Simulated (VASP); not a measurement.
# Sb (P4/mmm) in VASP: single point with PBEsol

Aim: the single point of Sb with PBEsol.

Everything below comes from runs of VASP 6.6.1. Logs are shortened: lines on timing, memory, paths and dates and some standing lists are left out, and cuts for length are marked.

## 1. The cell of the first run

Symmetry: P4/mmm, No. 123, tetragonal system. Conventional cell: a = 3.160 Å, b = 3.160 Å, c = 3.192 Å, α = 90.00°, β = 90.00°, γ = 90.00°. Sb (site symmetry 4/mmm) has 6 Sb at 3.16 to 3.19 Å within 4.2 Å.

This isn't the form of Sb at room conditions, which is rhombohedral.

## 2. Single point, PBEsol (zz strain of +1 %)

Contents of INCAR:

```
PREC = Accurate ; ENCUT = 500
EDIFF = 1E-6 ; ISMEAR = -1
SIGMA = 0.05 ; LREAL = False
LASPH = True ; NELM = 120
ALGO = Normal ; ISIF = 2
LWAVE = False ; LCHARG = True
GGA = PS ; LELF = True
LVHAR = True ; NBANDS = 8
GGA_COMPAT = False
```

Contents of KPOINTS:

```
Automatic mesh
0
Gamma
  13 13 13
```

Contents of POSCAR:

```
Sb
1.0
    3.1600000000      0.0000000000      0.0000000000
    0.0000000000      3.1600000000      0.0000000000
    0.0000000000      0.0000000000      3.1916000000
Sb
1
Direct
    0.0000000000      0.0000000000      0.0000000000
```

Potentials or basis: VASP PAW PBE potentials, release 64 (Sb).

On the command line:

```console
$ cat potpaw_PBE.64/Sb/POTCAR > POTCAR
$ mpirun -np 1 vasp_std > vasp.out
```

OUTCAR:

```text
PREC = Accurate
   ENCUT = 500
   EDIFF = 1E-6
   ISMEAR = -1
   LREAL = False
   LASPH = True
   NELM = 120
   ISIF = 2
   GGA = PS

 ion  position               nearest neighbor table
   1  0.000  0.000  0.000-

  LATTYP: Found a simple tetragonal cell.
 ALAT       =     3.1600000000
 C/A-ratio  =     1.0100000000

  Lattice vectors:

 A1 = (   3.1600000000,   0.0000000000,   0.0000000000)
 A2 = (   0.0000000000,   3.1600000000,   0.0000000000)
 A3 = (   0.0000000000,   0.0000000000,   3.1916000000)

Analysis of symmetry for initial positions (statically):
=====================================================================
 Subroutine PRICEL returns:
 Original cell was already a primitive cell.

 Routine SETGRP: Setting up the symmetry group for a
 simple tetragonal supercell.

 Subroutine GETGRP returns: Found 16 space group operations
 (whereof 16 operations were pure point group operations)
 out of a pool of 16 trial point group operations.

The static configuration has the point symmetry D_4h.

Analysis of symmetry for dynamics (positions and initial velocities):
=====================================================================
 Subroutine PRICEL returns:
 Original cell was already a primitive cell.

 Routine SETGRP: Setting up the symmetry group for a
 simple tetragonal supercell.

 Subroutine GETGRP returns: Found 16 space group operations
 (whereof 16 operations were pure point group operations)
 out of a pool of 16 trial point group operations.

The dynamic configuration has the point symmetry D_4h.

 Subroutine INISYM returns: Found 16 space group operations
 (whereof 16 operations are pure point group operations),
 and found     1 'primitive' translations

----------------------------------------------------------------------------------------

                                     Primitive cell

  volume of cell :      31.8700

  direct lattice vectors                    reciprocal lattice vectors
     3.160000000  0.000000000  0.000000000     0.316455696  0.000000000  0.000000000
     0.000000000  3.160000000  0.000000000     0.000000000  0.316455696  0.000000000
     0.000000000  0.000000000  3.191600000     0.000000000  0.000000000  0.313322471

  length of vectors
     3.160000000  3.160000000  3.191600000     0.316455696  0.316455696  0.313322471

  position of ions in fractional coordinates (direct lattice)
     0.000000000  0.000000000  0.000000000

  ion indices of the primitive-cell ions
   primitive index   ion index
                 1           1

----------------------------------------------------------------------------------------

 KPOINTS: Automatic mesh

Automatic generation of k-mesh.
 Grid dimensions read from file:
 generate k-points for:   13   13   13

 Generating k-lattice:

  Cartesian coordinates                     Fractional coordinates (reciprocal lattice)
     0.024342746  0.000000000  0.000000000     0.076923077  0.000000000  0.000000000
     0.000000000  0.024342746  0.000000000     0.000000000  0.076923077  0.000000000
     0.000000000  0.000000000  0.024101729     0.000000000  0.000000000  0.076923077

  Length of vectors
     0.024342746  0.024342746  0.024101729

  Shift w.r.t. Gamma in fractional coordinates (k-lattice)
     0.000000000  0.000000000  0.000000000

 Subroutine IBZKPT returns following result:
 ===========================================

 Found    196 irreducible k-points:

 Following reciprocal coordinates:
            Coordinates               Weight
  0.000000  0.000000  0.000000      1.000000
  0.076923  0.000000  0.000000      4.000000
  0.153846  0.000000  0.000000      4.000000
  0.230769  0.000000  0.000000      4.000000
  0.307692  0.000000  0.000000      4.000000
  0.384615  0.000000  0.000000      4.000000
[... 16 lines left out ...]
  0.307692  0.307692  0.000000      4.000000
  0.384615  0.307692  0.000000      8.000000
 [... further k-points ...]
   k-points           NKPTS =    196   k-points in BZ     NKDIM =    196   number of bands    NBANDS=      8
   number of dos      NEDOS =    301   number of ions     NIONS =      1
   total plane-waves  NPLWV =  13824
   dimension x,y,z NGX =    24 NGY =   24 NGZ =   24
   dimension x,y,z NGXF=    48 NGYF=   48 NGZF=   48
   ions per type =               1
   NGX,Y,Z   is equivalent  to a cutoff of  12.63, 12.63, 12.50 a.u.
   NGXF,Y,Z  is equivalent  to a cutoff of  25.25, 25.25, 25.00 a.u.
 SYSTEM =  unknown system
   PREC   = accura    normal or accurate (medium, high low for compatibility)
   ISTART =      0    job   : 0-new  1-cont  2-samecut
   ICHARG =      2    charge: 1-file 2-atom 10-const
   ISPIN  =      1    spin polarized calculation?
   LNONCOLLINEAR =      F non collinear calculations
   LSORBIT =      F    spin-orbit coupling
   LASPH  =      T    aspherical Exc in radial PAW
   ENCUT  =  500.0 eV  36.75 Ry    6.06 a.u.   5.76  5.76  5.82*2*pi/ulx,y,z
   NELM   =    120;   NELMIN=  2; NELMDL= -5     # of ELM steps
   EDIFF  = 0.1E-05   stopping-criterion for ELM
   LREAL  =      F    real-space projection
   EDIFFG = 0.1E-04   stopping-criterion for IOM
   NSW    =      0    number of steps for IOM
   IBRION =     -1    ionic relax: 0-MD 1-quasi-New 2-CG
   NFREE  =      0    steps in history (QN), initial steepest desc. (CG)
   ISIF   =      2    stress and relaxation
   ISYM   =      2    0-nonsym 1-usesym 2-fastsym
   POTIM  = 0.5000    time-step for ionic-motion
   TEBEG  =    0.0;   TEEND  =   0.0 temperature during run
   PSTRESS=    0.0 pullay stress
   NELECT =       5.0000    total number of electrons
   NUPDOWN=      -1.0000    fix difference up-down
   EMIN   =  10.00;   EMAX   =-10.00  energy-range for DOS
   EFERMI =   0.00;   METHOD = LEGACY
   ISMEAR =    -1;   SIGMA  =   0.05  broadening in eV -4-tet -1-fermi 0-gaus
   EFERMI_NEDOS =   21; number of points for ismear=-14 and -15
   IALGO  =     38    algorithm
   IMIX   =      4    mixing-type and parameters
     AMIX     =   0.40;   BMIX     =  1.00
     AMIX_MAG =   1.60;   BMIX_MAG =  1.00
  volume/ion in A,a.u.               =      31.87       215.07
  Fermi-wavevector in a.u.,A,eV,Ry     =   0.882952  1.668538 10.607169  0.779605
  Thomas-Fermi vector in A             =   2.003653
   LORBIT       =      0    0 simple, 1 ext, 2 COOP (PROOUT), +10 PAW based schemes
   GGA     = PS    functional components
   LHFCALC =     F    Hartree Fock is set to
   AEXX    =    0.0000 exact exchange contribution
   IVDW    =     0    specifies the selected vdW correction
   LEPSILON=     F    determine dielectric tensor
   LRPA    =     F    only Hartree local field effects (RPA)
 non-spin polarized calculation
  energy-cutoff  :      500.00
  volume of cell :       31.87
 maximum number of plane-waves:       826
 NGX is ok and might be reduce to    24

 number of electron       5.0000001 magnetization

 Free energy of the ion-electron system (eV)
  ---------------------------------------------------
  ext. energy  EPLUGINS =         0.00000000
  ---------------------------------------------------
  free energy    TOTEN  =        -4.49079072 eV

  energy without entropy =       -4.48779316  energy(sigma->0) =       -4.48929194

 E-fermi :   6.2262     XC(G=0):  -9.4783

 val. band max:        6.1578982258   @ k =   0.3077   0.1538   0.2308
 cond. band min:       6.2269035794   @ k =   0.2308   0.1538   0.3077
 fundamental gap:      0.0690053536
 Fermi energy:         6.2261604451

 k-point     1 :       0.0000    0.0000    0.0000
  band No.  band energies     occupation
      1      -5.7310      2.00000
      2       9.1004      0.00000
      3       9.3605      0.00000
      4       9.3605      0.00000
      5      12.9865      0.00000
      6      13.1266      0.00000
      7      13.9371      0.00000
      8      23.4869      0.00000

 k-point     2 :       0.0769    0.0000    0.0000
  band No.  band energies     occupation
      1      -5.6501      2.00000
      2       8.3632      0.00000
      3       9.1787      0.00000
      4       9.4391      0.00000
      5      13.0735      0.00000
      6      13.5410      0.00000
      7      14.6894      0.00000
      8      22.6510      0.00000

 k-point     3 :       0.1538    0.0000    0.0000
  band No.  band energies     occupation
      1      -5.4104      2.00000
      2       6.5917      0.00134
      3       9.4066      0.00000
      4       9.6675      0.00000
      5      13.2761      0.00000
      6      13.8543      0.00000
      7      16.6943      0.00000
      8      21.3224      0.00000

 k-point     4 :       0.2308    0.0000    0.0000
  band No.  band energies     occupation
      1      -5.0236      2.00000
      2       4.8116      2.00000
      3       9.7604      0.00000
      4      10.0222      0.00000
      5      13.6052      0.00000
      6      14.2390      0.00000
      7      18.8688      0.00000
      8      20.0025      0.00000

 k-point     5 :       0.3077    0.0000    0.0000
  band No.  band energies     occupation
      1      -4.5192      2.00000
      2       3.2107      2.00000
      3      10.1922      0.00000
      4      10.4550      0.00000
      5      14.0471      0.00000
      6      14.7628      0.00000
      7      18.8177      0.00000
      8      19.0465      0.00000

 k-point     6 :       0.3846    0.0000    0.0000
  band No.  band energies     occupation
      1      -3.9724      2.00000
      2       1.9148      2.00000
      3      10.6148      0.00000
      4      10.8787      0.00000
      5      14.5563      0.00000
      6      15.4338      0.00000
      7      17.8824      0.00000
      8      18.1171      0.00000

 k-point     7 :       0.4615    0.0000    0.0000
  band No.  band energies     occupation
      1      -3.5644      2.00000
      2       1.1278      2.00000
      3      10.8920      0.00000
      4      11.1567      0.00000
      5      14.9810      0.00000
      6      16.2130      0.00000
      7      17.3459      0.00000
      8      17.4317      0.00000

 k-point     8 :       0.0769    0.0769    0.0000
  band No.  band energies     occupation
      1      -5.5692      2.00000
      2       8.3885      0.00000
      3       8.4968      0.00000
      4       9.2571      0.00000
      5      13.2462      0.00000
      6      14.3406      0.00000
      7      14.9600      0.00000
      8      21.8151      0.00000

 k-point     9 :       0.1538    0.0769    0.0000
  band No.  band energies     occupation
      1      -5.3295      2.00000
      2       6.6688      0.00029
      3       8.6766      0.00000
      4       9.4851      0.00000
      5      13.4740      0.00000
      6      14.8078      0.00000
      7      16.7417      0.00000
      8      20.3591      0.00000

 k-point    10 :       0.2308    0.0769    0.0000
  band No.  band energies     occupation
      1      -4.9425      2.00000
      2       4.8898      2.00000
      3       9.0381      0.00000
      4       9.8391      0.00000
      5      13.8211      0.00000
      6      15.1316      0.00000
      7      18.4565      0.00000
      8      19.4145      0.00000
[... 78 lines left out ...]
 k-point    18 :       0.4615    0.1538    0.0000
  band No.  band energies     occupation
      1      -3.2389      2.00000
      2       1.4333      2.00000
      3       8.5650      0.00000
      4      11.2022      0.00000
      5      13.5289      0.00000
      6      15.8523      0.00000
      7      17.4367      0.00000
      8      17.6011      0.00000

 k-point    19 :       0.2308    0.2308    0.0000
  band No.  band energies     occupation
      1      -4.3142      2.00000
      2       5.3371      2.00000
      3       5.6545      1.99998
      4      10.4233      0.00000
      5      14.2636      0.00000
      6      15.3021      0.00000
      7      19.2575      0.00000
      8      19.8977      0.00000

 k-point    20 :       0.3077    0.2308    0.0000
  band No.  band energies     occupation
      1      -3.8074      2.00000
      2       3.8787      2.00000
      3       5.9784      1.98600
      4      10.8566      0.00000
      5      13.5824      0.00000
      6      15.1077      0.00000
      7      19.3523      0.00000
      8      19.5850      0.00000

 k-point    21 :       0.3846    0.2308    0.0000
  band No.  band energies     occupation
      1      -3.2563      2.00000
      2       2.5837      2.00000
      3       6.4584      0.01903
      4      11.2804      0.00000
      5      12.5396      0.00000
      6      15.6531      0.00000
      7      18.4381      0.00000
      8      18.7132      0.00000

 k-point    22 :       0.4615    0.2308    0.0000
  band No.  band energies     occupation
      1      -2.8434      2.00000
      2       1.7926      2.00000
      3       6.7988      0.00002
      4      11.5585      0.00000
      5      11.8959      0.00000
      6      16.2689      0.00000
      7      17.8362      0.00000
      8      17.9116      0.00000

 k-point    23 :       0.3077    0.3077    0.0000
  band No.  band energies     occupation
      1      -3.2975      2.00000
      2       4.1868      2.00000
      3       4.5293      2.00000
      4      11.2899      0.00000
      5      12.2368      0.00000
      6      15.5426      0.00000
      7      19.6072      0.00000
      8      19.8870      0.00000

 k-point    24 :       0.3846    0.3077    0.0000
  band No.  band energies     occupation
      1      -2.7410      2.00000
      2       3.0362      2.00000
      3       4.8525      2.00000
      4      11.1293      0.00000
      5      11.7129      0.00000
      6      16.1422      0.00000
      7      18.8338      0.00000
      8      19.2329      0.00000

 [... further k-points ...]

------------------------ aborting loop because EDIFF is reached ----------------------------------------

  FORCE on cell =-STRESS in cart. coord.  units (eV):
  Direction    XX          YY          ZZ          XY          YZ          ZX
  --------------------------------------------------------------------------------------
  -------------------------------------------------------------------------------------
  Total       -0.9589966     -0.9589966     -1.2154008      0.0000000      0.0000000     -0.0000000
  in kB      -48.2108776    -48.2108776    -61.1008838      0.0000000      0.0000000     -0.0000000
  external PRESSURE =     -52.5075464 kB  Pullay stress =       0.0000000 kB

 VOLUME and BASIS-vectors are now :
 -----------------------------------------------------------------------------
  energy-cutoff  :      500.00
  volume of cell :       31.87
      direct lattice vectors                 reciprocal lattice vectors
     3.160000000  0.000000000  0.000000000     0.316455696  0.000000000  0.000000000
     0.000000000  3.160000000  0.000000000     0.000000000  0.316455696  0.000000000
     0.000000000  0.000000000  3.191600000     0.000000000  0.000000000  0.313322471

 POSITION                                       TOTAL-FORCE (eV/Angst)
 -----------------------------------------------------------------------------------
      0.00000      0.00000      0.00000         0.000000      0.000000      0.000000
 -----------------------------------------------------------------------------------
    total drift:                                0.000000      0.000000      0.000000

  FREE ENERGIE OF THE ION-ELECTRON SYSTEM (eV)
  ---------------------------------------------------
  free  energy   TOTEN  =        -4.4907907152 eV

  energy  without entropy=       -4.4877931649  energy(sigma->0) =       -4.48929194
```

Wall time 9.7 s (1 thread of Intel Xeon 8481C, shared host); peak memory 0.17 GiB.

What came out:

```yaml
Free_energy: -4.4908 eV
Pressure: -5.3 GPa
Band_gap_on_the_k_mesh: zero (an odd number of electrons rules out a gap without spin polarisation)
```

Stress tensor (GPa, compression positive):
```
-4.82  0.00  0.00
 0.00 -4.82  0.00
 0.00  0.00 -6.11
```

Caveat: the cell differs from its parent crystal (zz strain of +1 %); the cell stands under tension; the PAW data sets were made with another functional, which shifts forces and pressure a little; spin-orbit coupling is left out, which moves the levels of the heavy elements; an odd number of electrons without spin polarisation forces a metal; a magnetic or distorted state may lie lower.

The gap in the log of VASP goes by the Fermi energy; the results here count the filled bands.